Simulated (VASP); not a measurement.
# ScAl7N8 (Cm) in VASP: single point with r2SCAN

Aim: the single point of ScAl7N8 with r2SCAN.

Everything below comes from runs of VASP 6.6.1. Logs are shortened: lines on timing, memory, paths and dates and some standing lists are left out, and cuts for length are marked.

### Step 1. The cell of the first run

Symmetry: Cm, No. 8, monoclinic system. Conventional cell: a = 10.036 Å, b = 6.321 Å, c = 7.426 Å, α = 90.00°, β = 132.41°, γ = 90.00°. Within 2.7 Å of Sc (site symmetry m) lie 4 N at 2.03 to 2.07 Å. Al (site symmetry 1) has 4 N at 1.87 to 1.92 Å within 2.5 Å. Within 2.5 Å of Al (site symmetry m) lie 4 N at 1.88 to 1.95 Å. Al (site symmetry 1) has 4 N at 1.89 to 1.93 Å within 2.5 Å. Within 2.5 Å of Al (site symmetry m) lie 4 N at 1.89 to 1.93 Å. Within 2.5 Å of Al (site symmetry m) lie 4 N at 1.89 to 1.92 Å. N (site symmetry m) has 3 Al at 1.89 Å and 1 Sc at 2.07 Å within 2.5 Å. N (site symmetry m) has 4 Al at 1.93 to 1.95 Å within 2.6 Å.

### Step 2. Single point, r2SCAN

Contents of POSCAR:

```
ScAl7N8
1.0
    3.1606283784     -0.0044558430      5.0180626865
    3.1606283784      0.0044558430     -5.0180626865
   -3.1606283784      5.4833451059     -0.0048668639
Sc Al N
1 7 8
Direct
    0.1639961525      0.1719480416      0.3359441941
    0.1694685548      0.1706629691      0.8342166279
    0.6650889100      0.6651918129      0.3302807229
    0.6635536588      0.6647480731      0.8342166279
    0.0846004738      0.5830320384      0.1629938085
    0.5799617702      0.0783933347      0.1629938085
    0.0819413535      0.5895117208      0.6714530743
    0.5874956604      0.0807035036      0.6681991641
    0.3698993645      0.9655344686      0.3354338331
    0.8609049850      0.4716000864      0.3325050714
    0.3582823229      0.9789038006      0.8325369346
    0.8536331340      0.4742546117      0.8325369346
    0.2806472755      0.4033734458      0.1554228904
    0.2782197456      0.4101387672      0.6883585128
    0.7520494446      0.8747756149      0.1554228904
    0.7782571940      0.8892277106      0.6674849046
```

Contents of INCAR.step1:

```
SYSTEM = ScAl7N8
PREC = Accurate
ENCUT = 520
ISMEAR = 0
SIGMA = 0.1
LREAL = Auto
LASPH = .True.
NELM = 100
NBANDS = 50
GGA = PE
ALGO = Normal
EDIFF = 1E-4
LWAVE = .True.
LCHARG = .False.
```

Contents of INCAR.step2:

```
SYSTEM = ScAl7N8
PREC = Accurate
ENCUT = 520
EDIFF = 1E-6
ISMEAR = 0
SIGMA = 0.1
LREAL = Auto
LASPH = .True.
NELM = 100
ALGO = Normal
ISIF = 2
LWAVE = .False.
LCHARG = .False.
METAGGA = R2SCAN
LMIXTAU = .True.
NBANDS = 50
ISTART = 1
```

Contents of KPOINTS:

```
regular mesh
0
Gamma
  4 4 4
  0 0 0
```

Potentials or basis: VASP PAW PBE potentials, release 64 (Sc_sv, Al, N).

Run with:

```sh
> cat potpaw_PBE.64/Sc_sv/POTCAR potpaw_PBE.64/Al/POTCAR potpaw_PBE.64/N/POTCAR > POTCAR
> cp INCAR.step1 INCAR
> mpirun -np 1 vasp_std > vasp.out
> cp INCAR.step2 INCAR
> mpirun -np 1 vasp_std > vasp.out
```

OUTCAR:

```text
SYSTEM = ScAl7N8
   PREC = Accurate
   ENCUT = 520
   EDIFF = 1E-6
   ISMEAR = 0
   LREAL = Auto
   LASPH = .True.
   NELM = 100
   ISIF = 2
   METAGGA = R2SCAN
   ISTART = 1

 ion  position               nearest neighbor table
   1  0.164  0.172  0.336-  15 2.03  13 2.03  14 2.03   9 2.07   6 3.08   5 3.08   7 3.11   5 3.15
                             6 3.15   2 3.15   4 3.15   8 3.16   3 3.16   3 3.16   4 3.18   2 3.18
   2  0.169  0.171  0.834-  13 1.87  14 1.87  11 1.91  16 1.92   8 3.08   5 3.08   7 3.08   6 3.10
                             7 3.11   4 3.12   8 3.13   3 3.14   1 3.15   1 3.18   3 3.19   4 3.20
   3  0.665  0.665  0.330-  13 1.88  15 1.88  16 1.93  10 1.95   6 3.09   5 3.09   8 3.09   7 3.10
                             5 3.12   6 3.12   2 3.14   4 3.14   1 3.16   1 3.16   4 3.19   2 3.19
   4  0.664  0.665  0.834-  15 1.87  14 1.87  12 1.91  16 1.92   8 3.08   6 3.08   7 3.08   5 3.10
                             7 3.11   2 3.12   8 3.13   3 3.14   1 3.15   1 3.18   3 3.19   2 3.20
   5  0.085  0.583  0.163-  13 1.89   9 1.89  12 1.91  10 1.93   2 3.08   1 3.08   3 3.09   4 3.10
                             7 3.12   3 3.12   6 3.13   1 3.15   8 3.15   8 3.18   6 3.19   7 3.21
   6  0.580  0.078  0.163-  15 1.89   9 1.89  11 1.91  10 1.93   4 3.08   1 3.08   3 3.09   2 3.10
                             7 3.12   3 3.12   5 3.13   1 3.15   8 3.15   8 3.18   5 3.19   7 3.21
   7  0.082  0.590  0.671-  14 1.89  12 1.91  11 1.91  10 1.93   2 3.08   4 3.08   3 3.10   4 3.11
                             2 3.11   1 3.11   5 3.12   6 3.12   8 3.16   8 3.16   6 3.21   5 3.21
   8  0.587  0.081  0.668-   9 1.89  11 1.92  12 1.92  16 1.92   4 3.08   2 3.08   3 3.09   2 3.13
                             4 3.13   6 3.15   5 3.15   1 3.16   7 3.16   7 3.16   5 3.18   6 3.18
   9  0.370  0.966  0.335-   5 1.89   6 1.89   8 1.89   1 2.07
  10  0.861  0.472  0.333-   7 1.93   6 1.93   5 1.93   3 1.95
  11  0.358  0.979  0.833-   2 1.91   7 1.91   6 1.91   8 1.92
  12  0.854  0.474  0.833-   4 1.91   7 1.91   5 1.91   8 1.92
  13  0.281  0.403  0.155-   2 1.87   3 1.88   5 1.89   1 2.03
  14  0.278  0.410  0.688-   2 1.87   4 1.87   7 1.89   1 2.03
  15  0.752  0.875  0.155-   4 1.87   3 1.88   6 1.89   1 2.03
  16  0.778  0.889  0.667-   8 1.92   4 1.92   2 1.92   3 1.93

  LATTYP: Found a base centered monoclinic cell.
 ALAT       =    10.0361293296
 B/A-ratio  =     0.6298500696
 C/A-ratio  =     0.7399594592
 COS(beta)  =    -0.6744017028

  Lattice vectors:

 A1 = (   3.1606283784,   0.0044558430,  -5.0180626865)
 A2 = (  -3.1606283784,   0.0044558430,  -5.0180626865)
 A3 = (   0.0000000000,   5.4788892629,   5.0131958226)

Analysis of symmetry for initial positions (statically):
=====================================================================
 Subroutine PRICEL returns:
 Original cell was already a primitive cell.

 Routine SETGRP: Setting up the symmetry group for a
 base centered monoclinic supercell.

[... 159 lines left out ...]
   EFERMI =   0.00;   METHOD = LEGACY
   ISMEAR =     0;   SIGMA  =   0.10  broadening in eV -4-tet -1-fermi 0-gaus
   EFERMI_NEDOS =   21; number of points for ismear=-14 and -15
   IALGO  =     38    algorithm
   IMIX   =      4    mixing-type and parameters
     AMIX     =   0.40;   BMIX     =  1.00
     AMIX_MAG =   1.60;   BMIX_MAG =  1.00
  volume/ion in A,a.u.               =      10.87        73.36
  Fermi-wavevector in a.u.,A,eV,Ry     =   1.220087  2.305630 20.253795  1.488612
  Thomas-Fermi vector in A             =   2.355316
   LORBIT       =      0    0 simple, 1 ext, 2 COOP (PROOUT), +10 PAW based schemes
   METAGGA = R2SCAN    functional components
   LHFCALC =     F    Hartree Fock is set to
   AEXX    =    0.0000 exact exchange contribution
   IVDW    =     0    specifies the selected vdW correction
   LEPSILON=     F    determine dielectric tensor
   LRPA    =     F    only Hartree local field effects (RPA)
 non-spin polarized calculation
 Gauss-broadening in eV      SIGMA  =   0.10
  energy-cutoff  :      520.00
  volume of cell :      173.93
 maximum number of plane-waves:      4731
 NGX is ok and might be reduce to    48

 number of electron      72.0000002 magnetization

 Free energy of the ion-electron system (eV)
  ---------------------------------------------------
  ext. energy  EPLUGINS =         0.00000000
  ---------------------------------------------------
  free energy    TOTEN  =      -158.10950982 eV

  energy without entropy =     -158.10950982  energy(sigma->0) =     -158.10950982

 E-fermi :   5.8897     XC(G=0): -11.3908

 val. band max:        5.2905399426   @ k =   0.0000   0.0000   0.0000
 cond. band min:       9.9755552530   @ k =   0.0000   0.0000   0.0000
 fundamental gap:      4.6850153104
 Fermi energy:         5.8896630088

 k-point     1 :       0.0000    0.0000    0.0000
  band No.  band energies     occupation
      1     -43.0364      2.00000
      2     -20.9211      2.00000
      3     -20.9111      2.00000
      4     -20.8972      2.00000
      5     -10.2081      2.00000
      6      -8.4169      2.00000
[... 1213 lines left out ...]
     47      13.9866      0.00000
     48      14.6283      0.00000
 [bands above 48 left out]

------------------------ aborting loop because EDIFF is reached ----------------------------------------

  FORCE on cell =-STRESS in cart. coord.  units (eV):
  Direction    XX          YY          ZZ          XY          YZ          ZX
  --------------------------------------------------------------------------------------
  -------------------------------------------------------------------------------------
  Total       -0.1776572     -0.2153301     -0.1255392      0.0000000      0.0054204      0.0000000
  in kB       -1.6364721     -1.9834922     -1.1563922      0.0000000      0.0499291      0.0000000
  external PRESSURE =      -1.5921188 kB  Pullay stress =       0.0000000 kB

 VOLUME and BASIS-vectors are now :
 -----------------------------------------------------------------------------
  energy-cutoff  :      520.00
  volume of cell :      173.93
      direct lattice vectors                 reciprocal lattice vectors
     3.160628378 -0.004455843  5.018062687     0.158196390  0.091273724  0.099721094
     3.160628378  0.004455843 -5.018062687     0.158196390  0.091096849 -0.099559156
    -3.160628378  5.483345106 -0.004866864     0.000000000  0.182370573  0.000161938

 POSITION                                       TOTAL-FORCE (eV/Angst)
 -----------------------------------------------------------------------------------
     -0.00000      1.84213     -0.04154        -0.000000      0.008271     -0.012682
     -1.56162      4.57430     -0.01005         0.002307     -0.001843      0.008960
      3.16063      1.81104     -0.00212        -0.000000     -0.000221     -0.003664
      1.56162      4.57430     -0.01005        -0.002307     -0.001843      0.008960
      1.59498      0.89597     -2.50195        -0.001967      0.006109      0.009762
      1.56565      0.89152      2.51611         0.001967      0.006109      0.009762
[... 8 lines left out ...]
      4.65056      0.85278     -0.61660        -0.082572     -0.044233     -0.027756
      3.16063      3.66054     -0.56011        -0.000000     -0.001248     -0.001314
 -----------------------------------------------------------------------------------
    total drift:                                0.000001     -0.007541      0.017227

  FREE ENERGIE OF THE ION-ELECTRON SYSTEM (eV)
  ---------------------------------------------------
  free  energy   TOTEN  =      -158.1095098226 eV

  energy  without entropy=     -158.1095098226  energy(sigma->0) =     -158.10950982
```

OUTCAR.step1:

```text
SYSTEM = ScAl7N8
   PREC = Accurate
   ENCUT = 520
   ISMEAR = 0
   LREAL = Auto
   LASPH = .True.
   NELM = 100
[... 1501 lines left out ...]
      1.56565      0.89152      2.51611         0.027462      0.002955     -0.045248
[... 8 lines left out ...]
      4.65056      0.85278     -0.61660         0.024705      0.021552      0.021523
      3.16063      3.66054     -0.56011         0.000000     -0.004829      0.030973
 -----------------------------------------------------------------------------------
    total drift:                                0.000001     -0.005634     -0.001000

  FREE ENERGIE OF THE ION-ELECTRON SYSTEM (eV)
  ---------------------------------------------------
  free  energy   TOTEN  =      -121.3654192009 eV

  energy  without entropy=     -121.3654192009  energy(sigma->0) =     -121.36541920
```

It took 21 min on 1 thread of Intel Xeon 8481C, shared host; peak memory 0.42 GiB.

Results:

- Free energy: -158.1095 eV
- Pressure: -0.2 GPa
- Largest force: 0.098 eV/Å
- Band gap on the k mesh: 4.69 eV

Forces in eV/Å, atoms in the order of the input:
```
Sc   0.000  0.008 -0.013
Al   0.002 -0.002  0.009
Al   0.000  0.000 -0.004
Al  -0.002 -0.002  0.009
Al  -0.002  0.006  0.010
Al   0.002  0.006  0.010
Al   0.000 -0.009  0.009
Al   0.000 -0.004  0.004
N    0.000 -0.001  0.069
N    0.000 -0.002 -0.016
N   -0.003  0.000 -0.002
N    0.003  0.000 -0.002
N    0.083 -0.044 -0.028
N    0.000  0.088 -0.026
N   -0.083 -0.044 -0.028
N    0.000 -0.001 -0.001
```

Caveat: the PAW data sets were made with another functional, which shifts forces and pressure a little. A k mesh can miss the band edges.
